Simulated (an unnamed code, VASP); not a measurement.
## Two plane-wave programs on Cs

Contents of INCAR:

```
SYSTEM = Cs
PREC = Accurate ; ENCUT = 520
EDIFF = 1E-7 ; ISMEAR = -1
SIGMA = 0.1 ; LREAL = .FALSE.
LASPH = .TRUE. ; NELM = 80
ALGO = Normal ; ISIF = 2
LWAVE = .FALSE. ; LCHARG = .FALSE.
GGA = CA ; NBANDS = 10
```

The input KPOINTS:

```
Automatic mesh
0
G
  8 8 8
  0 0 0
```

POSCAR

```
Cs
1.0
    4.7990138529      0.0000000000      0.0000000000
    0.0000000000      4.7990138529      0.0000000000
    0.0000000000      0.0000000000      4.7990138529
Cs
1
Direct
    0.0000000000      0.0000000000      0.0000000000
```

Input for the unnamed code:

```yaml
crystal:
  lattice:
    - [4.7990138529, 0.0, 0.0]
    - [0.0, 4.7990138529, 0.0]
    - [0.0, 0.0, 4.7990138529]
  atoms:
    - { symbol: Cs, position: [0.0, 0.0, 0.0] }
hamiltonian:
  xc: lda
  pseudopotentials:
    kind: paw
    paw:
      Cs: "pseudopotentials/Cs.paw"
basis:
  ecutwfc: 420
  fft_grid_basis: typed
kpoints:
  mp_grid: { grid: [8, 8, 8], shift: [0, 0, 0] }
magnetization:
  spin_polarized: false
scf:
  occupations: { method: fermi_dirac, width: 0.1 }
  lower_state_search: "off"
output:
  stress: true
```

Alike in both runs: task single point; functional LDA; k mesh 8 × 8 × 8; occupations fermi-dirac, width 0.1 eV; no spin polarisation.

```csv
,VASP,unnamed code
version,VASP 6.6.1,unnamed code
potentials or method,"VASP PAW LDA potentials, release 64 (Cs_sv)","plane waves (420 eV) with PAW, scalar-relativistic"
plane-wave cutoff (eV),520,420
valence electrons in the cell,9,9
```

```csv
,VASP,unnamed code,unnamed code less VASP
pressure (GPa),-0.1,-0.1,+0.01
```

The unnamed code warns that its potentials were made for another functional, while VASP's fit it. LDA's correlation is that of Perdew and Zunger in VASP and of Perdew and Wang (1992) in the unnamed code.

Neither program's run includes spin-orbit coupling.

Run times:

- unnamed code: 1.3 s of wall time on 2 threads of an Arm Neoverse V1.

Each time is that of a single run on a host shared with other jobs, which can slow it. A run may also have computed things that aren't shown. The unnamed code was a development build. These times show the scale of the cost.
